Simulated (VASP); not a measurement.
# Pd in VASP: single point with PBE

Aim: the single point of Pd with PBE.

Everything below comes from runs of VASP 6.6.1. Logs are shortened: lines on timing, memory, paths and dates and some standing lists are left out, and cuts for length are marked.

## 1. The cell of the first run

The cell holds a sublattice, 1 atom: a = 4.171 Å, b = 4.171 Å, c = 4.171 Å, α = 60.00°, β = 60.00°, γ = 60.00°.

## 2. Single point, PBE

The input, INCAR:

```
ALGO = Normal
EDIFF = 1E-6
ENCUT = 400
GGA = PE
GGA_COMPAT = F
ISIF = 2
ISMEAR = 0
LASPH = T
LCHARG = F
LREAL = F
LWAVE = F
NBANDS = 11
NELM = 120
PREC = Accurate
SIGMA = 0.1
```

The input, KPOINTS:

```
k-points
0
Gamma
  10 10 10
```

The input, POSCAR:

```
Pd
1.0
    0.0000000000      2.9495355677      2.9495355677
    2.9495355677      0.0000000000      2.9495355677
    2.9495355677      2.9495355677      0.0000000000
Pd
1
Direct
    0.0000000000      0.0000000000      0.0000000000
```

Potentials or basis: VASP PAW PBE potentials, release 64 (Pd).

Command:

```sh
cat potpaw_PBE.64/Pd/POTCAR > POTCAR
mpirun -np 1 vasp_std > vasp.out
```

OUTCAR:

```text
EDIFF = 1E-6
   ENCUT = 400
   GGA = PE
   ISIF = 2
   ISMEAR = 0
   LASPH = T
   LREAL = F
   NELM = 120
   PREC = Accurate

 ion  position               nearest neighbor table
   1  0.000  0.000  0.000-

  LATTYP: Found a face centered cubic cell.
 ALAT       =     5.8990711354

  Lattice vectors:

 A1 = (   0.0000000000,   2.9495355677,   2.9495355677)
 A2 = (   2.9495355677,   0.0000000000,   2.9495355677)
 A3 = (   2.9495355677,   2.9495355677,   0.0000000000)

Analysis of symmetry for initial positions (statically):
=====================================================================
 Subroutine PRICEL returns:
 Original cell was already a primitive cell.

 Routine SETGRP: Setting up the symmetry group for a
 face centered cubic supercell.

 Subroutine GETGRP returns: Found 48 space group operations
 (whereof 48 operations were pure point group operations)
 out of a pool of 48 trial point group operations.

The static configuration has the point symmetry O_h .

Analysis of symmetry for dynamics (positions and initial velocities):
=====================================================================
 Subroutine PRICEL returns:
 Original cell was already a primitive cell.

 Routine SETGRP: Setting up the symmetry group for a
 face centered cubic supercell.

 Subroutine GETGRP returns: Found 48 space group operations
 (whereof 48 operations were pure point group operations)
 out of a pool of 48 trial point group operations.

The dynamic configuration has the point symmetry O_h .

 Subroutine INISYM returns: Found 48 space group operations
 (whereof 48 operations are pure point group operations),
 and found     1 'primitive' translations

----------------------------------------------------------------------------------------

                                     Primitive cell

  volume of cell :      51.3205

  direct lattice vectors                    reciprocal lattice vectors
     0.000000000  2.949535568  2.949535568    -0.169518213  0.169518213  0.169518213
     2.949535568  0.000000000  2.949535568     0.169518213 -0.169518213  0.169518213
     2.949535568  2.949535568  0.000000000     0.169518213  0.169518213 -0.169518213

  length of vectors
     4.171273203  4.171273203  4.171273203     0.293614159  0.293614159  0.293614159

  position of ions in fractional coordinates (direct lattice)
     0.000000000  0.000000000  0.000000000

  ion indices of the primitive-cell ions
   primitive index   ion index
                 1           1

----------------------------------------------------------------------------------------
[... 80 lines left out ...]
   PSTRESS=    0.0 pullay stress
   NELECT =      10.0000    total number of electrons
   NUPDOWN=      -1.0000    fix difference up-down
   EMIN   =  10.00;   EMAX   =-10.00  energy-range for DOS
   EFERMI =   0.00;   METHOD = LEGACY
   ISMEAR =     0;   SIGMA  =   0.10  broadening in eV -4-tet -1-fermi 0-gaus
   EFERMI_NEDOS =   21; number of points for ismear=-14 and -15
   IALGO  =     38    algorithm
   IMIX   =      4    mixing-type and parameters
     AMIX     =   0.40;   BMIX     =  1.00
     AMIX_MAG =   1.60;   BMIX_MAG =  1.00
  volume/ion in A,a.u.               =      51.32       346.33
  Fermi-wavevector in a.u.,A,eV,Ry     =   0.949098  1.793536 12.255959  0.900788
  Thomas-Fermi vector in A             =   2.077349
   LORBIT       =      0    0 simple, 1 ext, 2 COOP (PROOUT), +10 PAW based schemes
   GGA     = PE    functional components
   LHFCALC =     F    Hartree Fock is set to
   AEXX    =    0.0000 exact exchange contribution
   IVDW    =     0    specifies the selected vdW correction
   LEPSILON=     F    determine dielectric tensor
   LRPA    =     F    only Hartree local field effects (RPA)
 non-spin polarized calculation
 Gauss-broadening in eV      SIGMA  =   0.10
  energy-cutoff  :      400.00
  volume of cell :       51.32
 maximum number of plane-waves:       951
   NGX = 13   NGY = 13   NGZ = 13

 number of electron      10.0000007 magnetization

 Free energy of the ion-electron system (eV)
  ---------------------------------------------------
  ext. energy  EPLUGINS =         0.00000000
  ---------------------------------------------------
  free energy    TOTEN  =        -2.29836172 eV

  energy without entropy =       -2.26662019  energy(sigma->0) =       -2.28249096

 E-fermi :  -0.9655     XC(G=0):  -6.8076

 val. band max:       -0.9990420887   @ k =   0.5000   0.5000   0.0000
 cond. band min:      -0.9636412078   @ k =   0.3000   0.1000   0.0000
 fundamental gap:      0.0354008809
 Fermi energy:        -0.9655176151

 k-point     1 :       0.0000    0.0000    0.0000
  band No.  band energies     occupation
      1      -2.4155      2.00000
      2      -1.3648      2.00000
      3      -1.3648      2.00000
      4      -1.3648      2.00000
      5      -1.1766      1.99717
      6      -1.1766      1.99717
      7      10.2871      0.00000
      8      10.2871      0.00000
      9      10.2871      0.00000
     10      11.5815      0.00000
     11      13.2772      0.00000
[... 309 lines left out ...]
 k-point    24 :       0.4000    0.3000    0.0000
  band No.  band energies     occupation
      1      -1.5708      2.00000
      2      -1.5366      2.00000
      3      -1.1337      1.98260
      4      -1.1284      1.97878
      5      -1.0414      1.71669
      6       0.1063      0.00000
      7       5.0596      0.00000
      8       6.3250      0.00000
      9       6.9753      0.00000
     10       9.1553      0.00000
     11      10.2753      0.00000

 [... further k-points ...]

------------------------ aborting loop because EDIFF is reached ----------------------------------------

  FORCE on cell =-STRESS in cart. coord.  units (eV):
  Direction    XX          YY          ZZ          XY          YZ          ZX
  --------------------------------------------------------------------------------------
  -------------------------------------------------------------------------------------
  Total       -1.7507836     -1.7507836     -1.7507836      0.0000000      0.0000000      0.0000000
  in kB      -54.6577990    -54.6577990    -54.6577990      0.0000000      0.0000000      0.0000000
  external PRESSURE =     -54.6577990 kB  Pullay stress =       0.0000000 kB

 VOLUME and BASIS-vectors are now :
 -----------------------------------------------------------------------------
  energy-cutoff  :      400.00
  volume of cell :       51.32
      direct lattice vectors                 reciprocal lattice vectors
     0.000000000  2.949535568  2.949535568    -0.169518213  0.169518213  0.169518213
     2.949535568  0.000000000  2.949535568     0.169518213 -0.169518213  0.169518213
     2.949535568  2.949535568  0.000000000     0.169518213  0.169518213 -0.169518213

 POSITION                                       TOTAL-FORCE (eV/Angst)
 -----------------------------------------------------------------------------------
      0.00000      0.00000      0.00000         0.000000      0.000000      0.000000
 -----------------------------------------------------------------------------------
    total drift:                               -0.000000     -0.000000     -0.000000

  FREE ENERGIE OF THE ION-ELECTRON SYSTEM (eV)
  ---------------------------------------------------
  free  energy   TOTEN  =        -2.2983617189 eV

  energy  without entropy=       -2.2666201946  energy(sigma->0) =       -2.28249096
```

OSZICAR:

```text
N       E                     dE             d eps       ncg     rms          rms(c)
DAV:   1     0.361494716436E+02    0.36149E+02   -0.34504E+03  1034   0.572E+02
DAV:   2    -0.151321934147E+01   -0.37663E+02   -0.34939E+02  1140   0.123E+02
DAV:   3    -0.245869294250E+01   -0.94547E+00   -0.90139E+00  1165   0.205E+01
DAV:   4    -0.246385860637E+01   -0.51657E-02   -0.51649E-02  1186   0.174E+00
DAV:   5    -0.246395434968E+01   -0.95743E-04   -0.95742E-04  1193   0.241E-01    0.292E+00
DAV:   6    -0.235690480690E+01    0.10705E+00   -0.25901E+00  1100   0.855E+00    0.232E+00
DAV:   7    -0.229903881355E+01    0.57866E-01   -0.39070E-01  1094   0.364E+00    0.773E-01
DAV:   8    -0.229857083809E+01    0.46798E-03   -0.78291E-03  1067   0.375E-01    0.128E-01
DAV:   9    -0.229834664062E+01    0.22420E-03   -0.11996E-03  1142   0.179E-01    0.163E-02
DAV:  10    -0.229836096399E+01   -0.14323E-04   -0.14244E-05  1085   0.264E-02    0.498E-03
DAV:  11    -0.229836171886E+01   -0.75486E-06   -0.44563E-06  1109   0.129E-02
   1 F= -.22983617E+01 E0= -.22824910E+01  d E =-.317415E-01
```

Run time: 8.9 s. Hardware: 1 thread of AMD EPYC 9R45 (Zen 5), shared host; peak memory 0.13 GiB.

What came out:

```yaml
Free_energy: -2.2984 eV
Pressure: -5.5 GPa
Band_gap_on_the_k_mesh: zero (bands 5 and 6 overlap by 0.18 eV)
```
